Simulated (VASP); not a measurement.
# Hf2ZrC3 (R-3m) in VASP: single point with PBE

Aim: the single point of Hf2ZrC3 with PBE.

All numbers are computed with VASP 6.6.1; they aren't measurements. Logs are shortened: lines on timing, memory, paths and dates and some standing lists are left out, and cuts for length are marked.

## 1. The cell of the first run

The structure is trigonal, space group R-3m (No. 166). The conventional cell has a = 5.863 Å, b = 5.863 Å, c = 9.405 Å, α = 90.00°, β = 90.00°, γ = 120.00°. Within 3.0 Å of Zr (site symmetry -3m) lie 6 C at 2.31 Å and 2 Hf at 2.91 Å. Within 3.0 Å of Hf (site symmetry 3m) lie 3 C at 2.16 Å and 1 Zr at 2.91 Å. C (site symmetry 2/m) has 2 Hf at 2.16 Å and 2 Zr at 2.31 Å and 4 C at 2.93 Å within 3.0 Å.

The cell was generated, and may not be a known phase.

## 2. Single point, PBE

Contents of INCAR:

```
SYSTEM = Hf2ZrC3
ALGO = Normal
EDIFF = 1E-6
ENCUT = 600
GGA = PE
GGA_COMPAT = .FALSE.
ISIF = 2
ISMEAR = 0
LASPH = .TRUE.
LCHARG = .FALSE.
LREAL = .FALSE.
LWAVE = .FALSE.
NBANDS = 31
NELM = 120
PREC = Accurate
SIGMA = 0.2
```

Contents of KPOINTS:

```
k-points
0
G
  4 4 4
  0 0 0
```

Contents of POSCAR:

```
Hf2ZrC3
1.0
    2.9316941218      1.6926143917      3.1351620499
   -2.9316941218      1.6926143917      3.1351620499
    0.0000000000     -3.3852287795      3.1351620520
Zr Hf C
1 2 3
Direct
    0.0000000000      0.0000000000      0.0000000000
    0.6906166704      0.6906166704      0.6906166704
    0.3093833296      0.3093833296      0.3093833296
    0.0000000000      0.5000000000      0.0000000000
    0.5000000000      0.0000000000      0.0000000000
    0.0000000000      0.0000000000      0.5000000000
```

Potentials or basis: VASP PAW PBE potentials, release 64 (Zr_sv, Hf_pv, C).

On the command line:

```console
$ cat potpaw_PBE.64/Zr_sv/POTCAR potpaw_PBE.64/Hf_pv/POTCAR potpaw_PBE.64/C/POTCAR > POTCAR
$ mpirun -np 1 vasp_std > vasp.out
```

OUTCAR:

```text
SYSTEM = Hf2ZrC3
   EDIFF = 1E-6
   ENCUT = 600
   GGA = PE
   ISIF = 2
   ISMEAR = 0
   LASPH = .TRUE.
   LREAL = .FALSE.
   NELM = 120
   PREC = Accurate

 ion  position               nearest neighbor table
   1  0.000  0.000  0.000-   6 2.31   6 2.31   4 2.31   5 2.31   4 2.31   5 2.31   2 2.91   3 2.91
                             3 3.39   2 3.39   3 3.39   2 3.39   3 3.39   2 3.39
   2  0.691  0.691  0.691-   4 2.16   5 2.16   6 2.16   1 2.91   1 3.39   1 3.39   1 3.39   3 3.42
                             3 3.42   3 3.42   3 3.59
   3  0.309  0.309  0.309-   4 2.16   5 2.16   6 2.16   1 2.91   1 3.39   1 3.39   1 3.39   2 3.42
                             2 3.42   2 3.42   2 3.59
   4  0.000  0.500  0.000-   2 2.16   3 2.16   1 2.31   1 2.31
   5  0.500  0.000  0.000-   2 2.16   3 2.16   1 2.31   1 2.31
   6  0.000  0.000  0.500-   2 2.16   3 2.16   1 2.31   1 2.31

  LATTYP: Found a trigonal (rhomboedric) cell.
 ALAT       =     4.6140020570
 COS(alpha) =     0.1925572478

  Lattice vectors:

 A1 = (   2.9316941218,   1.6926143917,   3.1351620499)
 A2 = (  -2.9316941218,   1.6926143917,   3.1351620499)
 A3 = (   0.0000000000,  -3.3852287795,   3.1351620520)

Analysis of symmetry for initial positions (statically):
=====================================================================
 Subroutine PRICEL returns:
 Original cell was already a primitive cell.

 Routine SETGRP: Setting up the symmetry group for a
 trigonal (rhombohedral) supercell.

 Subroutine GETGRP returns: Found 12 space group operations
 (whereof 12 operations were pure point group operations)
 out of a pool of 12 trial point group operations.

The static configuration has the point symmetry D_3d.

Analysis of symmetry for dynamics (positions and initial velocities):
=====================================================================
 Subroutine PRICEL returns:
 Original cell was already a primitive cell.

 Routine SETGRP: Setting up the symmetry group for a
 trigonal (rhombohedral) supercell.

 Subroutine GETGRP returns: Found 12 space group operations
 (whereof 12 operations were pure point group operations)
 out of a pool of 12 trial point group operations.

The dynamic configuration has the point symmetry D_3d.

 Subroutine INISYM returns: Found 12 space group operations
 (whereof 12 operations are pure point group operations),
 and found     1 'primitive' translations

----------------------------------------------------------------------------------------

                                     Primitive cell

  volume of cell :      93.3443

  direct lattice vectors                    reciprocal lattice vectors
     2.931694122  1.692614392  3.135162050     0.170549852  0.098467003  0.106320926
    -2.931694122  1.692614392  3.135162050    -0.170549852  0.098467003  0.106320926
     0.000000000 -3.385228779  3.135162052     0.000000000 -0.196934006  0.106320926

  length of vectors
     4.614002057  4.614002057  4.614002057     0.223801569  0.223801569  0.223801569

  position of ions in fractional coordinates (direct lattice)
     0.000000000  0.000000000  0.000000000
     0.690616670  0.690616670  0.690616670
     0.309383330  0.309383330  0.309383330
     1.000000000  0.500000000  0.000000000
     0.500000000  1.000000000  0.000000000
     1.000000000  1.000000000  0.500000000

  ion indices of the primitive-cell ions
   primitive index   ion index
                 1           1
                 2           2
                 3           3
                 4           4
                 5           5
                 6           6

----------------------------------------------------------------------------------------

 KPOINTS: k-points

Automatic generation of k-mesh.
 Grid dimensions read from file:
 generate k-points for:    4    4    4

 Generating k-lattice:

  Cartesian coordinates                     Fractional coordinates (reciprocal lattice)
     0.042637463  0.024616751  0.026580232     0.250000000 -0.000000000 -0.000000000
    -0.042637463  0.024616751  0.026580232    -0.000000000  0.250000000 -0.000000000
     0.000000000 -0.049233502  0.026580232     0.000000000  0.000000000  0.250000000

  Length of vectors
     0.055950392  0.055950392  0.055950392

  Shift w.r.t. Gamma in fractional coordinates (k-lattice)
     0.000000000  0.000000000  0.000000000

 Subroutine IBZKPT returns following result:
 ===========================================

 Found     13 irreducible k-points:

 Following reciprocal coordinates:
            Coordinates               Weight
  0.000000  0.000000  0.000000      1.000000
  0.250000 -0.000000 -0.000000      6.000000
  0.500000 -0.000000 -0.000000      3.000000
  0.250000  0.250000 -0.000000      6.000000
  0.500000  0.250000 -0.000000     12.000000
 -0.250000  0.250000  0.000000      6.000000
  0.500000  0.500000 -0.000000      3.000000
  0.250000  0.250000  0.250000      2.000000
  0.500000  0.250000  0.250000      6.000000
 -0.250000  0.250000  0.250000      6.000000
  0.500000  0.500000  0.250000      6.000000
 -0.250000  0.500000  0.250000      6.000000
  0.500000  0.500000  0.500000      1.000000
   k-points           NKPTS =     13   k-points in BZ     NKDIM =     13   number of bands    NBANDS=     31
   number of dos      NEDOS =    301   number of ions     NIONS =      6
   total plane-waves  NPLWV =  64000
   dimension x,y,z NGX =    40 NGY =   40 NGZ =   40
   dimension x,y,z NGXF=    80 NGYF=   80 NGZF=   80
   ions per type =               1   2   3
   NGX,Y,Z   is equivalent  to a cutoff of  14.41, 14.41, 14.41 a.u.
   NGXF,Y,Z  is equivalent  to a cutoff of  28.82, 28.82, 28.82 a.u.
 SYSTEM =  Hf2ZrC3
   PREC   = accura    normal or accurate (medium, high low for compatibility)
   ISTART =      0    job   : 0-new  1-cont  2-samecut
   ICHARG =      2    charge: 1-file 2-atom 10-const
   ISPIN  =      1    spin polarized calculation?
   LNONCOLLINEAR =      F non collinear calculations
   LSORBIT =      F    spin-orbit coupling
   LASPH  =      T    aspherical Exc in radial PAW
   ENCUT  =  600.0 eV  44.10 Ry    6.64 a.u.   9.22  9.22  9.22*2*pi/ulx,y,z
   NELM   =    120;   NELMIN=  2; NELMDL= -5     # of ELM steps
   EDIFF  = 0.1E-05   stopping-criterion for ELM
   LREAL  =      F    real-space projection
   EDIFFG = 0.1E-04   stopping-criterion for IOM
   NSW    =      0    number of steps for IOM
   IBRION =     -1    ionic relax: 0-MD 1-quasi-New 2-CG
   NFREE  =      0    steps in history (QN), initial steepest desc. (CG)
   ISIF   =      2    stress and relaxation
   ISYM   =      2    0-nonsym 1-usesym 2-fastsym
   POTIM  = 0.5000    time-step for ionic-motion
   TEBEG  =    0.0;   TEEND  =   0.0 temperature during run
   PSTRESS=    0.0 pullay stress
   NELECT =      44.0000    total number of electrons
   NUPDOWN=      -1.0000    fix difference up-down
   EMIN   =  10.00;   EMAX   =-10.00  energy-range for DOS
   EFERMI =   0.00;   METHOD = LEGACY
   ISMEAR =     0;   SIGMA  =   0.20  broadening in eV -4-tet -1-fermi 0-gaus
   EFERMI_NEDOS =   21; number of points for ismear=-14 and -15
   IALGO  =     38    algorithm
   IMIX   =      4    mixing-type and parameters
     AMIX     =   0.40;   BMIX     =  1.00
     AMIX_MAG =   1.60;   BMIX_MAG =  1.00
  volume/ion in A,a.u.               =      15.56       104.99
  Fermi-wavevector in a.u.,A,eV,Ry     =   1.274079  2.407661 22.086034  1.623278
  Thomas-Fermi vector in A             =   2.406867
   LORBIT       =      0    0 simple, 1 ext, 2 COOP (PROOUT), +10 PAW based schemes
   GGA     = PE    functional components
   LHFCALC =     F    Hartree Fock is set to
   AEXX    =    0.0000 exact exchange contribution
   IVDW    =     0    specifies the selected vdW correction
   LEPSILON=     F    determine dielectric tensor
   LRPA    =     F    only Hartree local field effects (RPA)
 non-spin polarized calculation
 Gauss-broadening in eV      SIGMA  =   0.20
  energy-cutoff  :      600.00
  volume of cell :       93.34
 maximum number of plane-waves:      3132
 NGX is ok and might be reduce to    40

 number of electron      44.0000000 magnetization

 Free energy of the ion-electron system (eV)
  ---------------------------------------------------
  ext. energy  EPLUGINS =         0.00000000
  ---------------------------------------------------
  free energy    TOTEN  =       -55.04635549 eV

  energy without entropy =      -54.97238019  energy(sigma->0) =      -55.00936784

 E-fermi :   5.8127     XC(G=0): -11.0515

 val. band max:        5.8072924041   @ k =  -0.2500   0.2500   0.2500
 cond. band min:       5.8462043500   @ k =   0.5000   0.5000  -0.0000
 fundamental gap:      0.0389119460
 Fermi energy:         5.8127100896

 k-point     1 :       0.0000    0.0000    0.0000
  band No.  band energies     occupation
      1     -42.3225      2.00000
      2     -24.8891      2.00000
      3     -24.8891      2.00000
      4     -24.8604      2.00000
      5     -24.8402      2.00000
      6     -24.7559      2.00000
[... 23 lines left out ...]
     30      10.3372      0.00000
     31      10.5848      0.00000

 k-point     2 :       0.2500   -0.0000   -0.0000
  band No.  band energies     occupation
      1     -42.3224      2.00000
      2     -24.8901      2.00000
      3     -24.8817      2.00000
      4     -24.8776      2.00000
      5     -24.8256      2.00000
      6     -24.7707      2.00000
[... 23 lines left out ...]
     30       9.8852      0.00000
     31      10.4491      0.00000

 k-point     3 :       0.5000   -0.0000   -0.0000
  band No.  band energies     occupation
      1     -42.3223      2.00000
      2     -24.8928      2.00000
      3     -24.8911      2.00000
      4     -24.8602      2.00000
      5     -24.8179      2.00000
      6     -24.7950      2.00000
[... 329 lines left out ...]
     30      10.2981      0.00000
     31      10.3137      0.00000

 k-point    13 :       0.5000    0.5000    0.5000
  band No.  band energies     occupation
      1     -42.3218      2.00000
      2     -24.9343      2.00000
      3     -24.8908      2.00000
      4     -24.8908      2.00000
      5     -24.7981      2.00000
      6     -24.7699      2.00000
[... 23 lines left out ...]
     30      10.9629      0.00000
     31      10.9629      0.00000

------------------------ aborting loop because EDIFF is reached ----------------------------------------

  FORCE on cell =-STRESS in cart. coord.  units (eV):
  Direction    XX          YY          ZZ          XY          YZ          ZX
  --------------------------------------------------------------------------------------
  -------------------------------------------------------------------------------------
  Total        0.2201536      0.2201536     -0.0846511      0.0000000     -0.0000000      0.0000000
  in kB        3.7787528      3.7787528     -1.4529655      0.0000000     -0.0000000      0.0000000
  external PRESSURE =       2.0348467 kB  Pullay stress =       0.0000000 kB

 VOLUME and BASIS-vectors are now :
 -----------------------------------------------------------------------------
  energy-cutoff  :      600.00
  volume of cell :       93.34
      direct lattice vectors                 reciprocal lattice vectors
     2.931694122  1.692614392  3.135162050     0.170549852  0.098467003  0.106320926
    -2.931694122  1.692614392  3.135162050    -0.170549852  0.098467003  0.106320926
     0.000000000 -3.385228779  3.135162052     0.000000000 -0.196934006  0.106320926

 POSITION                                       TOTAL-FORCE (eV/Angst)
 -----------------------------------------------------------------------------------
      0.00000      0.00000      0.00000         0.000000      0.000000     -0.000000
      0.00000      0.00000      6.49559         0.000000     -0.000000     -0.019828
      0.00000      0.00000      2.90990         0.000000      0.000000      0.019828
     -1.46585      0.84631      1.56758        -0.000000      0.000000     -0.000000
      1.46585      0.84631      1.56758         0.000000      0.000000     -0.000000
      0.00000     -1.69261      1.56758        -0.000000      0.000000     -0.000000
 -----------------------------------------------------------------------------------
    total drift:                                0.000000     -0.000000      0.000000

  FREE ENERGIE OF THE ION-ELECTRON SYSTEM (eV)
  ---------------------------------------------------
  free  energy   TOTEN  =       -55.0463554898 eV

  energy  without entropy=      -54.9723801853  energy(sigma->0) =      -55.00936784
```

Run time: 92 s. Hardware: 1 thread of Intel Xeon 8481C, shared host; peak memory 0.26 GiB.

Results:

```
Free energy            : -55.0464 eV
Pressure               : 0.2 GPa
Largest force          : 0.020 eV/Å
Band gap on the k mesh : zero (bands 22 and 23 overlap by 1.36 eV)
```

Forces on the atoms (eV/Å):
```
Zr   0.000  0.000  0.000
Hf   0.000  0.000 -0.020
Hf   0.000  0.000  0.020
C    0.000  0.000  0.000
C    0.000  0.000  0.000
C    0.000  0.000  0.000
```

Caveat: spin-orbit coupling is left out, which moves the levels of the heavy elements.

The gap in the log of VASP goes by the Fermi energy; the results here count the filled bands.